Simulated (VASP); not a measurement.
The system is LiBeAl.

```
Li Be Al
1.0
     2.71999    0.00000    0.00000
    -1.35999    2.35558    0.00000
     0.00000    0.00000    6.43188
Li Be Al
1 1 1
Direct
  0.66667 0.33333 0.66153
  0.00000 0.00000 0.99523
  0.33333 0.66667 0.29843
```

* Program: VASP 6.6.1
* Task: relaxation of cell and atoms
* Functional: PBE
* Potentials or basis: VASP PAW PBE potentials, release 64 (Li_sv, Be, Al)
* Cutoff: 600 eV
* k mesh: 18 × 18 × 8
* Occupations: gaussian, width 0.1 eV
* Spin: no spin polarisation

At the start: pressure -0.3 GPa; volume 13.74 Å³/atom.

Q: How do energy, volume and symmetry change on relaxing?

A: Over 7 steps the energy falls by 3.4 meV/atom and the volume is 13.56 Å³/atom (-1.3 %); space group P3m1 (No. 156, to 0.05 Å).

Step by step:
```
step  energy change (eV)  largest force (eV/Å)  pressure (GPa)  volume (Å³)
   1              0.0000                0.2056           -0.30        41.21
   2             -0.0070                0.1349           -0.25        41.05
   3             -0.0090                0.0720           -0.16        40.91
   4             -0.0097                0.0456           -0.07        40.80
   5             -0.0100                0.0142            0.07        40.64
   6             -0.0100                0.0151            0.07        40.64
   7             -0.0101                0.0082           -0.01        40.69
```

Final structure:
```
CELL_PARAMETERS angstrom
2.69243 0.00000 0.00000
-1.34621 2.33171 0.00000
0.00000 0.00000 6.48181
ATOMIC_POSITIONS crystal
Li 0.66667 0.33333 0.66362
Be 0.00000 0.00000 0.99033
Al 0.33333 0.66667 0.30125
```

Caveat: the cutoff is under 1.25 times the usual one of these potentials, so pressure, stress and relaxed cells hold a basis-set (Pulay) error.

The PBE cell relaxation behind this (3 atoms in its input) took 1.7 min on one MPI rank of Intel Xeon 6975P-C (Granite Rapids). Command: `mpirun -np 1 vasp_std > vasp.out`. The host was shared with other jobs, which can slow a run.
